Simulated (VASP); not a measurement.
Ca3Hg, 4 atoms in the cell. Symmetry: Imm2, No. 44, orthorhombic system. The conventional cell has a = 3.624 Å, b = 12.735 Å, c = 6.921 Å, α = 90.00°, β = 90.00°, γ = 90.00°. Ca (site symmetry mm2) has 8 Ca at 3.62 to 4.03 Å and 4 Hg at 3.83 to 3.99 Å within 4.8 Å. Within 4.6 Å of Ca (site symmetry m) lie 3 Hg at 3.52 to 4.37 Å and 9 Ca at 3.62 to 4.03 Å. Within 4.6 Å of Hg (site symmetry mm2) lie 10 Ca at 3.52 to 4.37 Å and 2 Hg at 3.62 Å.  This cell differs from its parent crystal: Mg replaced by Hg, lengths x 0.992, strained.

* Program: VASP 6.6.1
* Task: single point
* Functional: PBEsol
* Potentials or basis: VASP PAW PBE potentials, release 64 (Ca_sv, Hg)
* Cutoff: 500 eV
* k mesh: 6 × 6 × 6
* Occupations: gaussian, width 0.1 eV
* Spin: no spin polarisation
* Dipole correction: no
* Further INCAR settings: ALGO = Normal; EDIFF = 1e-06; NBANDS = 29

Potentials or basis: VASP PAW PBE potentials, release 64 (Ca_sv, Hg).

Command:

```sh
$ cat potpaw_PBE.64/Ca_sv/POTCAR potpaw_PBE.64/Hg/POTCAR > POTCAR
$ mpirun -np 1 vasp_std > vasp.out
```

Hardware: 1 thread of Intel Xeon 8481C, with other jobs on the host.

Problem. Estimate the wall time of this run.

Solution. Run time: 5.4 min on 1 thread of Intel Xeon 8481C (shared host), peak memory 0.5 GiB. Counts: scf iterations 13, k points 46.
